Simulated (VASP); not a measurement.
GaIr, 2 atoms in the cell. Symmetry: Pm-3m, No. 221, cubic system. The conventional cell has a = 2.900 Å, b = 2.900 Å, c = 2.900 Å, α = 90.00°, β = 90.00°, γ = 90.00°. Ga (site symmetry m-3m) has 8 Ir at 2.51 Å and 6 Ga at 2.90 Å within 3.3 Å. Ir (site symmetry m-3m) has 8 Ga at 2.51 Å and 6 Ir at 2.90 Å within 3.3 Å. 

| Property | Result |
| --- | --- |
| Program | VASP 6.6.1 |
| Task | relaxation of the atoms |
| Functional | r2SCAN |
| Potentials or basis | VASP PAW PBE potentials, release 64 (Ga_d, Ir) |
| Cutoff | 520 eV |
| k mesh | 12 × 12 × 12 |
| Occupations | fermi-dirac, width 0.05 eV |
| Spin | no spin polarisation |
| Dipole correction | no |
| Further INCAR settings | ALGO = Normal; EDIFF = 1e-06; IBRION = 2; EDIFFG = -0.01; NSW = 50 |

Potentials or basis: VASP PAW PBE potentials, release 64 (Ga_d, Ir).

Run with:

```console
$ cat potpaw_PBE.64/Ga_d/POTCAR potpaw_PBE.64/Ir/POTCAR > POTCAR
$ cp INCAR.step1 INCAR
$ mpirun -np 1 vasp_std > vasp.out
$ cp INCAR.step2 INCAR
$ mpirun -np 1 vasp_std > vasp.out
```

Hardware: 1 thread of Intel Xeon 8481C, with other jobs on the host.

How long does it take, and how much memory?

Run time: 100 s on 1 thread of Intel Xeon 8481C, with other jobs on the host, peak memory 0.17 GiB. Counts: k points 84, ion steps 1.
